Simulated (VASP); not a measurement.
# AlP in VASP: a series of runs, part 2 of 2

VASP 6.6.1. The steps go on from the part before.

## 3. Single point, PBE+D3(BJ)

INCAR

```
ALGO = Normal
DIPOL = 0.5 0.5 0.383
EDIFF = 1E-6
ENCUT = 400
GGA = PE
GGA_COMPAT = F
IDIPOL = 3
ISIF = 2
ISMEAR = 0
IVDW = 12
LASPH = T
LCHARG = T
LDIPOL = T
LELF = T
LREAL = F
LVACPOTAV = T
LVHAR = T
LWAVE = F
NBANDS = 16
NELM = 120
NELMDL = -8
PREC = Accurate
SIGMA = 0.05
```

KPOINTS

```
k-points
0
Gamma
  9 9 1
```

POSCAR

```
AlP
1.0
    3.9263056458      0.0000000000      0.0000000000
   -1.9631528229      3.4002804323      0.0000000000
    0.0000000000      0.0000000000     17.5175017991
Al P
2 2
Direct
    0.3333333333      0.6666666667      0.2573854966
    0.3333333333      0.6666666667      0.5090624166
    0.6666666667      0.3333333333      0.2568859448
    0.0000000000      1.0000000000      0.5085628648
```

Potentials or basis: VASP PAW PBE potentials, release 64 (Al, P).

Launch:

```sh
> cat potpaw_PBE.64/Al/POTCAR potpaw_PBE.64/P/POTCAR > POTCAR
> mpirun -np 1 vasp_std > vasp.out
```

OUTCAR:

```text
EDIFF = 1E-6
   ENCUT = 400
   GGA = PE
   ISIF = 2
   ISMEAR = 0
   IVDW = 12
   LASPH = T
   LREAL = F
   NELM = 120
   NELMDL = -8
   PREC = Accurate
 IVDW          = 12

 ion  position               nearest neighbor table
   1  0.333  0.667  0.257-   3 2.27   3 2.27   3 2.27
   2  0.333  0.667  0.509-   4 2.27   4 2.27   4 2.27
   3  0.667  0.333  0.257-   1 2.27   1 2.27   1 2.27
   4  0.000  0.000  0.509-   2 2.27   2 2.27   2 2.27

  LATTYP: Found a hexagonal cell.
 ALAT       =     3.9263056458
 C/A-ratio  =     4.4615736469

  Lattice vectors:

 A1 = (   3.9263056458,   0.0000000000,   0.0000000000)
 A2 = (  -1.9631528229,   3.4002804323,   0.0000000000)
 A3 = (   0.0000000000,   0.0000000000,  17.5175017991)

Analysis of symmetry for initial positions (statically):
=====================================================================
 Subroutine PRICEL returns:
 Original cell was already a primitive cell.

 Routine SETGRP: Setting up the symmetry group for a
 hexagonal supercell.

 Subroutine GETGRP returns: Found  6 space group operations
 (whereof  6 operations were pure point group operations)
 out of a pool of 24 trial point group operations.

The static configuration has the point symmetry C_3v.

Analysis of symmetry for dynamics (positions and initial velocities):
=====================================================================
 Subroutine PRICEL returns:
 Original cell was already a primitive cell.

 Routine SETGRP: Setting up the symmetry group for a
 hexagonal supercell.

 Subroutine GETGRP returns: Found  6 space group operations
 (whereof  6 operations were pure point group operations)
 out of a pool of 24 trial point group operations.

The dynamic configuration has the point symmetry C_3v.

 Subroutine INISYM returns: Found  6 space group operations
 (whereof  6 operations are pure point group operations),
 and found     1 'primitive' translations

[... 109 lines left out ...]
   LORBIT       =      0    0 simple, 1 ext, 2 COOP (PROOUT), +10 PAW based schemes
   GGA     = PE    functional components
   LHFCALC =     F    Hartree Fock is set to
   AEXX    =    0.0000 exact exchange contribution
   IVDW    =    12    specifies the selected vdW correction
   LEPSILON=     F    determine dielectric tensor
   LRPA    =     F    only Hartree local field effects (RPA)
 non-spin polarized calculation
 Gauss-broadening in eV      SIGMA  =   0.05
  energy-cutoff  :      400.00
  volume of cell :      233.87
 maximum number of plane-waves:      4281
 NGX is ok and might be reduce to    28
   NGX = 13   NGY = 13   NGZ = 57

 number of electron      16.0000000 magnetization

 dipolmoment           0.000000      0.000000     -0.003296 electrons x Angstroem

 Free energy of the ion-electron system (eV)
  ---------------------------------------------------
  ext. energy  EPLUGINS =         0.00000000
  ---------------------------------------------------
  free energy    TOTEN  =       -18.66965158 eV

  energy without entropy =      -18.66965158  energy(sigma->0) =      -18.66965158

 E-fermi :  -1.6502     XC(G=0):  -4.2352

 val. band max:       -1.8730415443   @ k =   0.3333   0.3333   0.0000
 cond. band min:       0.2821263054   @ k =   0.3333   0.3333   0.0000
 fundamental gap:      2.1551678497
 Fermi energy:        -1.6501798693

 k-point     1 :       0.0000    0.0000    0.0000
  band No.  band energies     occupation
      1     -12.5182      2.00000
      2     -12.4440      2.00000
      3      -4.1471      2.00000
      4      -3.4149      2.00000
      5      -2.8144      2.00000
      6      -2.8144      2.00000
[... 205 lines left out ...]
      3      -6.9878      2.00000
      4      -6.8737      2.00000
      5      -5.3772      2.00000
      6      -5.3549      2.00000
[... 8 lines left out ...]
     15       4.4762      0.00000
     16       4.4990      0.00000

------------------------ aborting loop because EDIFF is reached ----------------------------------------

 Edisp (eV)   -0.64001

 E8    (eV) :    -0.2703

  FORCE on cell =-STRESS in cart. coord.  units (eV):
  Direction    XX          YY          ZZ          XY          YZ          ZX
  --------------------------------------------------------------------------------------
  -------------------------------------------------------------------------------------
  Total      -0.16396    -0.16396    -0.46484    -0.00000    -0.00000     0.00000
  in kB      -1.12326    -1.12326    -3.18455    -0.00000    -0.00000     0.00000
  external pressure =       -1.81 kB  Pullay stress =        0.00 kB

 VOLUME and BASIS-vectors are now :
 -----------------------------------------------------------------------------
  energy-cutoff  :      400.00
  volume of cell :      233.87
      direct lattice vectors                 reciprocal lattice vectors
     3.926305646  0.000000000  0.000000000     0.254692347  0.147046695  0.000000000
    -1.963152823  3.400280432  0.000000000     0.000000000  0.294093390  0.000000000
     0.000000000  0.000000000 17.517501799     0.000000000  0.000000000  0.057085766

 POSITION                                       TOTAL-FORCE (eV/Angst)
 -----------------------------------------------------------------------------------
     -0.00000      2.26685      4.50875         0.000000     -0.000000      0.057234
     -0.00000      2.26685      8.91750        -0.000000      0.000000     -0.057730
      1.96315      1.13343      4.50000         0.000000     -0.000000      0.043341
      0.00000      0.00000      8.90875         0.000000     -0.000000     -0.042845
 -----------------------------------------------------------------------------------
    total drift:                               -0.000000      0.000000     -0.000093

  FREE ENERGIE OF THE ION-ELECTRON SYSTEM (eV)
  ---------------------------------------------------
  free  energy   TOTEN  =       -19.3096643236 eV

  energy  without entropy=      -19.3096643236  energy(sigma->0) =      -19.30966432

 vacuum level on the upper side and lower side of the slab         3.466         3.511
```

OSZICAR:

```text
N       E                     dE             d eps       ncg     rms          rms(c)
DAV:   1     0.597898735748E+02    0.59790E+02   -0.42264E+03   384   0.571E+02
DAV:   2    -0.127240064740E+02   -0.72514E+02   -0.66684E+02   576   0.116E+02
DAV:   3    -0.197417657960E+02   -0.70178E+01   -0.69502E+01   544   0.374E+01
[... 15 lines left out ...]
DAV:  19    -0.186695770786E+02   -0.92764E-04   -0.25356E-06   504   0.636E-03    0.541E-03
DAV:  20    -0.186696411581E+02   -0.64079E-04   -0.34389E-06   488   0.574E-03    0.189E-03
DAV:  21    -0.186696492806E+02   -0.81225E-05   -0.24803E-07   432   0.199E-03    0.994E-04
DAV:  22    -0.186696513572E+02   -0.20766E-05   -0.10231E-07   392   0.144E-03    0.151E-04
DAV:  23    -0.186696515832E+02   -0.22604E-06   -0.21408E-08   432   0.745E-04
   1 F= -.19309664E+02 E0= -.19309664E+02  d E =-.166471E-11
```

Wall time 69 s (1 thread of Intel Xeon 8481C, shared host); peak memory 0.29 GiB.

What came out:

```
Free energy                : -19.3097 eV
Largest force              : 0.058 eV/Å
Band gap on the k mesh     : 2.16 eV
Dispersion energy per atom : -0.160 eV
```

Forces on the atoms (eV/Å):
```
Al   0.000  0.000  0.057
Al   0.000  0.000 -0.058
P    0.000  0.000  0.043
P    0.000  0.000 -0.043
```
